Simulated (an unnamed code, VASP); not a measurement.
Ag: VASP beside the unnamed code

Contents of INCAR:

```
  ALGO = Normal
  EDIFF = 1E-6
  ENCUT = 500
  GGA = PE
  GGA_COMPAT = False
  ISIF = 2
  ISMEAR = -1
  LASPH = True
  LCHARG = True
  LELF = True
  LREAL = False
  LVHAR = True
  LWAVE = False
  NBANDS = 12
  NELM = 120
  PREC = Accurate
  SIGMA = 0.1
```

Contents of KPOINTS:

```
k-points
0
Gamma
  22 22 22
```

File POSCAR:

```
Ag
1.0
    0.0000000000      2.0738008241      2.0738008241
    2.0738008241      0.0000000000      2.0738008241
    2.0738008241      2.0738008241      0.0000000000
Ag
1
Direct
    0.5000000000      0.5000000000      0.5000000000
```

Input for the unnamed code:

```yaml
crystal:
  lattice:
    - [0.0, 2.0738008241, 2.0738008241]
    - [2.0738008241, 0.0, 2.0738008241]
    - [2.0738008241, 2.0738008241, 0.0]
  atoms:
    - { symbol: Ag, position: [0.5, 0.5, 0.5] }
basis:
  ecutwfc: 420
kpoints:
  mp_grid: { grid: [22, 22, 22] }
hamiltonian:
  xc: pbe
scf:
  occupations: { method: fermi_dirac, width: 0.01 }
  algorithm: direct_min
output:
  forces: true
  eigenvalues: true
  stress: true
```

Alike in both runs: task single point; functional PBE; k mesh 22 × 22 × 22; no spin polarisation.

```csv
,VASP,unnamed code
version,VASP 6.6.1,unnamed code
potentials or method,"VASP PAW PBE potentials, release 64 (Ag)","scalar-relativistic, plane waves, PAW"
plane-wave cutoff (eV),500,420
occupations,"fermi-dirac, width 0.1 eV","fermi-dirac, width 0.01 eV"
valence electrons in the cell,11,19
```

|  | VASP | unnamed code | unnamed code less VASP |
| --- | --- | --- | --- |
| gap on the k mesh at the Fermi level (eV) | none | none | - |
| pressure (GPa) | -0.1 | 0.0 | +0.09 |

A gap of «none» marks a metal or a gap that the smearing closes. VASP's potentials hold 11 valence electrons a cell and the unnamed code's 19, so a difference there can come from the potentials and not from the codes.

Cost of the runs:

|  | VASP | unnamed code |
| --- | --- | --- |
| wall time | not given | 16 s |
| run on | 1 core | 1 thread |
| processor | Intel Xeon 8259CL | Arm Neoverse N1 |
| launch command | `mpirun -np 1 vasp_std > vasp.out` | `dft run input.yaml --threads 1 --pin off --max-ram 2560MiB --backend cpu --events-out ev --progress --plain --runs-dir out` |

Each time is that of a single run on a shared host, so it is rough. A time includes anything else that the run computed. The unnamed code was a development build.
